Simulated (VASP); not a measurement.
# NaCl (Fm-3m) in VASP: single point with r2SCAN

Aim: the single point of NaCl with r2SCAN.

All numbers are computed with VASP 6.6.1; they aren't measurements. Logs are shortened: lines on timing, memory, paths and dates and some standing lists are left out, and cuts for length are marked.

### Step 1. The cell of the first run

It takes space group Fm-3m (No. 225, cubic). Conventional cell: a = 5.696 Å, b = 5.696 Å, c = 5.696 Å, α = 90.00°, β = 90.00°, γ = 90.00°. Within 3.8 Å of Na (site symmetry m-3m) lie 6 Cl at 2.85 Å. Cl (site symmetry m-3m) has 6 Na at 2.85 Å within 3.8 Å.

### Step 2. Single point, r2SCAN

POSCAR

```
NaCl
1.0
    0.0000000000      2.8479700445      2.8479700445
    2.8479700445      0.0000000000      2.8479700445
    2.8479700445      2.8479700445      0.0000000000
Na Cl
1 1
Direct
    0.0000000000      0.0000000000      0.0000000000
    0.5000000000      0.5000000000      0.5000000000
```

INCAR.step1

```
SYSTEM = NaCl
ALGO = Normal ; EDIFF = 1E-5
ENCUT = 550 ; GGA = PE
GGA_COMPAT = .FALSE. ; ISMEAR = 0
LASPH = .TRUE. ; LCHARG = .FALSE.
LREAL = .FALSE. ; LWAVE = .TRUE.
NBANDS = 14 ; NELM = 120
PREC = Accurate ; SIGMA = 0.02
```

INCAR.step2

```
SYSTEM = NaCl
ALGO = Normal ; EDIFF = 1E-6
ENCUT = 550 ; GGA_COMPAT = .FALSE.
ISIF = 2 ; ISMEAR = 0
ISTART = 1 ; LASPH = .TRUE.
LCHARG = .FALSE. ; LMIXTAU = .TRUE.
LREAL = .FALSE. ; LWAVE = .FALSE.
METAGGA = R2SCAN ; NBANDS = 14
NELM = 120 ; PREC = Accurate
SIGMA = 0.02
```

KPOINTS

```
k-points
0
G
  8 8 8
  0 0 0
```

Potentials or basis: VASP PAW PBE potentials, release 64 (Na_pv, Cl).

The run is started by

```
cat potpaw_PBE.64/Na_pv/POTCAR potpaw_PBE.64/Cl/POTCAR > POTCAR
cp INCAR.step1 INCAR
mpirun -np 1 vasp_std > vasp.out
cp INCAR.step2 INCAR
mpirun -np 1 vasp_std > vasp.out
```

OUTCAR:

```text
SYSTEM = NaCl
   EDIFF = 1E-6
   ENCUT = 550
   ISIF = 2
   ISMEAR = 0
   ISTART = 1
   LASPH = .TRUE.
   LREAL = .FALSE.
   METAGGA = R2SCAN
   NELM = 120
   PREC = Accurate

 ion  position               nearest neighbor table
   1  0.000  0.000  0.000-
   2  0.500  0.500  0.500-

  LATTYP: Found a face centered cubic cell.
 ALAT       =     5.6959400890

  Lattice vectors:

 A1 = (   0.0000000000,   2.8479700445,   2.8479700445)
 A2 = (   2.8479700445,   0.0000000000,   2.8479700445)
 A3 = (   2.8479700445,   2.8479700445,   0.0000000000)

Analysis of symmetry for initial positions (statically):
=====================================================================
 Subroutine PRICEL returns:
 Original cell was already a primitive cell.

 Routine SETGRP: Setting up the symmetry group for a
 face centered cubic supercell.

 Subroutine GETGRP returns: Found 48 space group operations
 (whereof 48 operations were pure point group operations)
 out of a pool of 48 trial point group operations.

The static configuration has the point symmetry O_h .

Analysis of symmetry for dynamics (positions and initial velocities):
=====================================================================
 Subroutine PRICEL returns:
 Original cell was already a primitive cell.

 Routine SETGRP: Setting up the symmetry group for a
 face centered cubic supercell.

 Subroutine GETGRP returns: Found 48 space group operations
 (whereof 48 operations were pure point group operations)
 out of a pool of 48 trial point group operations.

The dynamic configuration has the point symmetry O_h .

 Subroutine INISYM returns: Found 48 space group operations
 (whereof 48 operations are pure point group operations),
 and found     1 'primitive' translations

----------------------------------------------------------------------------------------

                                     Primitive cell

  volume of cell :      46.1994

  direct lattice vectors                    reciprocal lattice vectors
     0.000000000  2.847970044  2.847970044    -0.175563644  0.175563644  0.175563644
     2.847970044  0.000000000  2.847970044     0.175563644 -0.175563644  0.175563644
     2.847970044  2.847970044  0.000000000     0.175563644  0.175563644 -0.175563644

  length of vectors
     4.027637862  4.027637862  4.027637862     0.304085152  0.304085152  0.304085152

  position of ions in fractional coordinates (direct lattice)
     0.000000000  0.000000000  0.000000000
     0.500000000  0.500000000  0.500000000

  ion indices of the primitive-cell ions
   primitive index   ion index
                 1           1
                 2           2

----------------------------------------------------------------------------------------

 KPOINTS: k-points

Automatic generation of k-mesh.
 Grid dimensions read from file:
 generate k-points for:    8    8    8

 Generating k-lattice:

  Cartesian coordinates                     Fractional coordinates (reciprocal lattice)
    -0.021945456  0.021945456  0.021945456     0.125000000  0.000000000  0.000000000
     0.021945456 -0.021945456  0.021945456     0.000000000  0.125000000  0.000000000
     0.021945456  0.021945456 -0.021945456     0.000000000  0.000000000  0.125000000

  Length of vectors
     0.038010644  0.038010644  0.038010644

  Shift w.r.t. Gamma in fractional coordinates (k-lattice)
     0.000000000  0.000000000  0.000000000

 Subroutine IBZKPT returns following result:
 ===========================================

 Found     29 irreducible k-points:

 Following reciprocal coordinates:
            Coordinates               Weight
  0.000000  0.000000  0.000000      1.000000
  0.125000  0.000000  0.000000      8.000000
  0.250000  0.000000  0.000000      8.000000
  0.375000  0.000000  0.000000      8.000000
  0.500000  0.000000  0.000000      4.000000
  0.125000  0.125000  0.000000      6.000000
[... 16 lines left out ...]
  0.500000  0.250000  0.125000     48.000000
 -0.375000  0.250000  0.125000     24.000000
 [... further k-points ...]
   k-points           NKPTS =     29   k-points in BZ     NKDIM =     29   number of bands    NBANDS=     14
   number of dos      NEDOS =    301   number of ions     NIONS =      2
   total plane-waves  NPLWV =  32768
   dimension x,y,z NGX =    32 NGY =   32 NGZ =   32
   dimension x,y,z NGXF=    64 NGYF=   64 NGZF=   64
   ions per type =               1   1
   NGX,Y,Z   is equivalent  to a cutoff of  13.21, 13.21, 13.21 a.u.
   NGXF,Y,Z  is equivalent  to a cutoff of  26.42, 26.42, 26.42 a.u.
 SYSTEM =  NaCl
   PREC   = accura    normal or accurate (medium, high low for compatibility)
   ISTART =      1    job   : 0-new  1-cont  2-samecut
   ICHARG =      0    charge: 1-file 2-atom 10-const
   ISPIN  =      1    spin polarized calculation?
   LNONCOLLINEAR =      F non collinear calculations
   LSORBIT =      F    spin-orbit coupling
   LASPH  =      T    aspherical Exc in radial PAW
   ENCUT  =  550.0 eV  40.42 Ry    6.36 a.u.   7.70  7.70  7.70*2*pi/ulx,y,z
   NELM   =    120;   NELMIN=  2; NELMDL=  0     # of ELM steps
   EDIFF  = 0.1E-05   stopping-criterion for ELM
   LREAL  =      F    real-space projection
   EDIFFG = 0.1E-04   stopping-criterion for IOM
   NSW    =      0    number of steps for IOM
   IBRION =     -1    ionic relax: 0-MD 1-quasi-New 2-CG
   NFREE  =      0    steps in history (QN), initial steepest desc. (CG)
   ISIF   =      2    stress and relaxation
   ISYM   =      2    0-nonsym 1-usesym 2-fastsym
   POTIM  = 0.5000    time-step for ionic-motion
   TEBEG  =    0.0;   TEEND  =   0.0 temperature during run
   PSTRESS=    0.0 pullay stress
   NELECT =      14.0000    total number of electrons
   NUPDOWN=      -1.0000    fix difference up-down
   EMIN   =  10.00;   EMAX   =-10.00  energy-range for DOS
   EFERMI =   0.00;   METHOD = LEGACY
   ISMEAR =     0;   SIGMA  =   0.02  broadening in eV -4-tet -1-fermi 0-gaus
   EFERMI_NEDOS =   21; number of points for ismear=-14 and -15
   IALGO  =     38    algorithm
   IMIX   =      4    mixing-type and parameters
     AMIX     =   0.40;   BMIX     =  1.00
     AMIX_MAG =   1.60;   BMIX_MAG =  1.00
  volume/ion in A,a.u.               =      23.10       155.88
  Fermi-wavevector in a.u.,A,eV,Ry     =   1.099610  2.077962 16.451384  1.209143
  Thomas-Fermi vector in A             =   2.236008
   LORBIT       =      0    0 simple, 1 ext, 2 COOP (PROOUT), +10 PAW based schemes
   METAGGA = R2SCAN    functional components
   LHFCALC =     F    Hartree Fock is set to
   AEXX    =    0.0000 exact exchange contribution
   IVDW    =     0    specifies the selected vdW correction
   LEPSILON=     F    determine dielectric tensor
   LRPA    =     F    only Hartree local field effects (RPA)
 non-spin polarized calculation
 Gauss-broadening in eV      SIGMA  =   0.02
  energy-cutoff  :      550.00
  volume of cell :       46.20
 maximum number of plane-waves:      1366
   NGX = 15   NGY = 15   NGZ = 15

 number of electron      13.9999997 magnetization

 Free energy of the ion-electron system (eV)
  ---------------------------------------------------
  ext. energy  EPLUGINS =         0.00000000
  ---------------------------------------------------
  free energy    TOTEN  =       -13.77985015 eV

  energy without entropy =      -13.77985015  energy(sigma->0) =      -13.77985015

 E-fermi :  -1.2336     XC(G=0):  -8.5065

 val. band max:       -1.3306019529   @ k =   0.0000   0.0000   0.0000
 cond. band min:       4.4706459844   @ k =   0.0000   0.0000   0.0000
 fundamental gap:      5.8012479373
 Fermi energy:        -1.2335858685

 k-point     1 :       0.0000    0.0000    0.0000
  band No.  band energies     occupation
      1     -22.9068      2.00000
      2     -22.9068      2.00000
      3     -22.9068      2.00000
      4     -14.4867      2.00000
      5      -1.3306      2.00000
      6      -1.3306      2.00000
      7      -1.3306      2.00000
      8       4.4706      0.00000
      9      10.3996      0.00000
     10      10.3996      0.00000
     11      10.3996      0.00000
     12      12.6124      0.00000
     13      12.6124      0.00000
     14      14.1365      0.00000

 k-point     2 :       0.1250    0.0000    0.0000
  band No.  band energies     occupation
      1     -22.9104      2.00000
      2     -22.9071      2.00000
      3     -22.9071      2.00000
      4     -14.4430      2.00000
      5      -1.6713      2.00000
      6      -1.3709      2.00000
      7      -1.3709      2.00000
      8       4.9481      0.00000
      9       9.8523      0.00000
     10      10.6010      0.00000
     11      10.6010      0.00000
     12      12.3802      0.00000
     13      12.3802      0.00000
     14      15.1165      0.00000

 k-point     3 :       0.2500    0.0000    0.0000
  band No.  band energies     occupation
      1     -22.9191      2.00000
      2     -22.9076      2.00000
      3     -22.9076      2.00000
      4     -14.3348      2.00000
      5      -2.3624      2.00000
      6      -1.4651      2.00000
      7      -1.4651      2.00000
      8       5.9043      0.00000
      9       9.3030      0.00000
     10      10.7420      0.00000
     11      10.7420      0.00000
     12      12.5945      0.00000
     13      12.5945      0.00000
     14      15.1476      0.00000
[... 324 lines left out ...]
 k-point    23 :       0.5000    0.2500    0.1250
  band No.  band energies     occupation
      1     -22.9246      2.00000
      2     -22.9131      2.00000
      3     -22.9096      2.00000
      4     -14.1794      2.00000
      5      -2.7915      2.00000
      6      -1.9905      2.00000
      7      -1.6804      2.00000
      8       7.4780      0.00000
      9       8.8891      0.00000
     10       9.3450      0.00000
     11      11.3317      0.00000
     12      13.1004      0.00000
     13      15.4447      0.00000
     14      15.9222      0.00000

 k-point    24 :      -0.3750    0.2500    0.1250
  band No.  band energies     occupation
      1     -22.9264      2.00000
      2     -22.9134      2.00000
      3     -22.9103      2.00000
      4     -14.1439      2.00000
      5      -2.9054      2.00000
      6      -2.0659      2.00000
      7      -1.7316      2.00000
      8       7.6068      0.00000
      9       9.0237      0.00000
     10       9.5500      0.00000
     11      11.1498      0.00000
     12      13.7012      0.00000
     13      15.0627      0.00000
     14      16.0121      0.00000

 [... further k-points ...]

------------------------ aborting loop because EDIFF is reached ----------------------------------------

  FORCE on cell =-STRESS in cart. coord.  units (eV):
  Direction    XX          YY          ZZ          XY          YZ          ZX
  --------------------------------------------------------------------------------------
  -------------------------------------------------------------------------------------
  Total       -0.3871341     -0.3871341     -0.3871341     -0.0000000     -0.0000000      0.0000000
  in kB      -13.4256634    -13.4256634    -13.4256634     -0.0000000     -0.0000000      0.0000000
  external PRESSURE =     -13.4256634 kB  Pullay stress =       0.0000000 kB

 VOLUME and BASIS-vectors are now :
 -----------------------------------------------------------------------------
  energy-cutoff  :      550.00
  volume of cell :       46.20
      direct lattice vectors                 reciprocal lattice vectors
     0.000000000  2.847970044  2.847970044    -0.175563644  0.175563644  0.175563644
     2.847970044  0.000000000  2.847970044     0.175563644 -0.175563644  0.175563644
     2.847970044  2.847970044  0.000000000     0.175563644  0.175563644 -0.175563644

 POSITION                                       TOTAL-FORCE (eV/Angst)
 -----------------------------------------------------------------------------------
      0.00000      0.00000      0.00000        -0.000000      0.000000     -0.000000
      2.84797      2.84797      2.84797         0.000000     -0.000000      0.000000
 -----------------------------------------------------------------------------------
    total drift:                                0.000000     -0.000000     -0.000000

  FREE ENERGIE OF THE ION-ELECTRON SYSTEM (eV)
  ---------------------------------------------------
  free  energy   TOTEN  =       -13.7798501499 eV

  energy  without entropy=      -13.7798501499  energy(sigma->0) =      -13.77985015
```

Wall time 37 s (1 thread of Intel Xeon 8481C, shared host); peak memory 0.18 GiB.

Results:

| Property | Result |
| --- | --- |
| Free energy | -13.7799 eV |
| Pressure | -1.3 GPa |
| Band gap on the k mesh | 5.80 eV |

Caveat: the PAW data sets were made with another functional, which shifts forces and pressure a little. A k mesh can miss the band edges.
